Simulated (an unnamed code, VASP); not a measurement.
CaRuF6 in VASP and in the unnamed code

```
Ca Ru F
1.0
     5.06313    0.00000    0.00000
     0.00000    5.06313    0.00000
     0.00000    0.00000    7.40839
Ca Ru F
2 2 12
Direct
  0.00000 0.00000 0.50000
  0.00000 0.00000 0.00000
  0.50000 0.50000 0.75000
  0.50000 0.50000 0.25000
  0.21030 0.25500 0.31840
  0.74500 0.21030 0.81840
  0.78970 0.74500 0.31840
  0.25500 0.78970 0.81840
  0.78970 0.74500 0.68160
  0.25500 0.78970 0.18160
  0.21030 0.25500 0.68160
  0.74500 0.21030 0.18160
  0.34400 0.67690 0.50000
  0.32310 0.34400 0.00000
  0.65600 0.32310 0.50000
  0.67690 0.65600 0.00000
```

Alike in both runs: task single point; functional PBEsol; k mesh 6 × 6 × 5; occupations gaussian, width 0.0841 eV; no spin polarisation.

```csv
,VASP,unnamed code
version,VASP 6.6.1,unnamed code
potentials or method,"VASP PAW PBE potentials, release 64 (Ca_sv, Ru_pv, F)",PAW plane waves
plane-wave cutoff (eV),600,420
valence electrons in the cell,132,136
```

The unnamed code gave:

| Item | Value |
| --- | --- |
| pressure (GPa) | -0.2 |
| traceless stress, the component that is largest in VASP (GPa) | 1.73 |
| rms of the force components (eV/Å) | 0.598 |

Task: What did VASP give for the same quantities?

Result: Pressure (GPa): 0.0; traceless stress, the component that is largest in VASP (GPa): 1.61; rms of the force components (eV/Å): 0.595.

VASP's potentials were made for PBE, not for PBEsol. Atom by atom the forces differ by 0.010 eV/Å (rms over components). The functional is the same, so the differences come from potentials, cutoffs and numerics. VASP's potentials hold 132 valence electrons a cell and the unnamed code's 136, so a difference there can come from the potentials and not from the codes.
